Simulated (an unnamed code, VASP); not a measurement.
## PtSe2: VASP beside the unnamed code

The input INCAR:

```
SYSTEM = PtSe2
PREC     = Accurate       ! precision mode
ENCUT    = 600            ! plane-wave cutoff, eV
EDIFF    = 1E-7           ! SCF threshold, eV
ISMEAR   = 1              ! smearing method
SIGMA    = 0.05           ! smearing width, eV
LREAL    = .False.        ! projectors in reciprocal space
LASPH    = .True.         ! aspherical terms in the spheres
NELM     = 100            ! most SCF steps
ALGO     = Normal         ! electronic algorithm
ISIF     = 3              ! what is computed and relaxed
LWAVE    = .False.        ! write WAVECAR
LCHARG   = .False.        ! write CHGCAR
GGA      = PE             ! functional
IBRION   = 2              ! ionic algorithm
NSW      = 80             ! ionic steps
EDIFFG   = -0.03          ! ionic threshold
```

File KPOINTS:

```
Automatic mesh
0
Gamma
  9 9 6
  0 0 0
```

Contents of POSCAR:

```
PtSe2
1.0
    3.7240000000      0.0000000000      0.0000000000
   -1.8620000000      3.2250786000      0.0000000000
    0.0000000000      0.0000000000      5.0620000000
Pt Se
1 2
Direct
    0.0000000000      0.0000000000      0.0000000000
    0.3333333333      0.6666666667      0.2500000000
    0.6666666667      0.3333333333      0.7500000000
```

Input for the unnamed code:

```yaml
crystal:
  lattice:
    - [3.724, 0.0, 0.0]
    - [-1.862, 3.2250786, 0.0]
    - [0.0, 0.0, 5.062]
  atoms:
    - { symbol: Pt, position: [0.0, 0.0, 0.0] }
    - { symbol: Se, position: [0.3333333333333333, 0.6666666666666666, 0.25] }
    - { symbol: Se, position: [0.6666666666666666, 0.3333333333333333, 0.75] }
basis:
  ecutwfc: 450.0
kpoints:
  mp_grid:
    grid: [9, 9, 6]
hamiltonian:
  xc: pbe
  dispersion: none
scf:
  occupations:
    method: cold
    width: 0.05
relax:
  f_tol: 0.03
  cell: {}
```

Alike in both runs: task relaxation of cell and atoms; functional PBE; k mesh 9 × 9 × 6; no spin polarisation.

|  | VASP | unnamed code |
| --- | --- | --- |
| version | VASP 6.6.1 | unnamed code |
| potentials or method | VASP PAW PBE potentials, release 64 (Pt, Se), cutoff 600 eV | plane waves, PAW |
| occupations | methfessel-paxton of order 1, width 0.05 eV | cold, width 0.05 eV |
| valence electrons in the cell | 22 | 50 |

|  | VASP | unnamed code | unnamed code less VASP |
| --- | --- | --- | --- |
| relaxed volume (Å³/atom) | 25.07 | 26.17 | +1.099 |
| relaxed length of the cell vector where the two differ most in proportion (Å) | 6.169 | 6.441 | +0.2712 |

VASP's potentials hold 22 valence electrons a cell and the unnamed code's 50, so a difference there can come from the potentials and not from the codes.

Spin-orbit coupling is off throughout. Noted on VASP's run: the volume moved by over 15 %.
